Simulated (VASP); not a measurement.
Input of a VASP 6.6.1 run:

INCAR

```
  PREC = Accurate
  ENCUT = 520
  EDIFF = 1E-6
  ISMEAR = -1
  SIGMA = 0.05
  LREAL = Auto
  LASPH = True
  NELM = 150
  ALGO = Normal
  ISIF = 2
  LWAVE = False
  LCHARG = True
  ISPIN = 2
  MAGMOM = 0 0 0.2 0.2 0.2 0 0 0.2 0 0 0 0 0 0 0 0.2
  LORBIT = 11
  GGA = RE
  LELF = True
  LVHAR = True
  NBANDS = 91
  NELECT = 145.0
  ISYM = 0
```

File KPOINTS:

```
Automatic mesh
0
Gamma
  1 1 1
  0.25 0.25 0.25
```

File POSCAR:

```
Zn4Ge4P7I
1.0
    5.4241330000     -0.0000440000     -0.0000150000
   -0.0000440000      5.4241330000     -0.0000150000
   -0.0000300000     -0.0000300000     10.7085280000
Zn Ge P I
4 4 7 1
Direct
    0.0080040000      0.9948180000      0.0056450000
    0.9769290000      0.5015010000      0.2379100000
    0.4930680000      0.9926670000      0.7431800000
    0.5044900000      0.5210980000      0.5116430000
    0.0131320000      0.9912470000      0.4960310000
    0.5034980000      0.9815880000      0.2584350000
    0.4867800000      0.5111620000      0.0066010000
    0.9805280000      0.4603100000      0.7506000000
    0.2398560000      0.2534820000      0.1083450000
    0.7539140000      0.7335390000      0.1242600000
    0.7565940000      0.2569450000      0.3858330000
    0.2676370000      0.7399260000      0.3848710000
    0.2473100000      0.7302080000      0.8570520000
    0.7288280000      0.7541410000      0.6533490000
    0.7637860000      0.2723820000      0.8775790000
    0.2508150000      0.2479770000      0.6350600000
```

Potentials or basis: VASP PAW PBE potentials, release 64 (Zn, Ge_d, P, I).

Run with:

```sh
$ cat potpaw_PBE.64/Zn/POTCAR potpaw_PBE.64/Ge_d/POTCAR potpaw_PBE.64/P/POTCAR potpaw_PBE.64/I/POTCAR > POTCAR
$ mpirun -np 1 vasp_std > vasp.out
```

(1) Estimate the net moment.

(2) What does it give for the largest force?

(3) Estimate the site moments.

Answers

(1) 0.97 μB per cell.

(2) 7.243 eV/Å.

(3) Zn -0.00, +0.00, +0.07, +0.01; Ge +0.03, +0.01, +0.15 (each value once); P +0.01, +0.00, -0.00, +0.07 (each value once); I +0.10 μB.

Caveat: the k points lie up to 0.58 Å⁻¹ apart; the cell carries a net charge on a neutralising background, which shifts energy and pressure; a moment this small can come from the mesh or the smearing; the PAW data sets were made with another functional, which shifts forces and pressure a little.

A run of the revPBE single point behind this (16 atoms in its input) took 3.8 min of wall time on one MPI rank of Intel Xeon Platinum 8259CL (Skylake/Cascade Lake). The host was shared with other jobs.
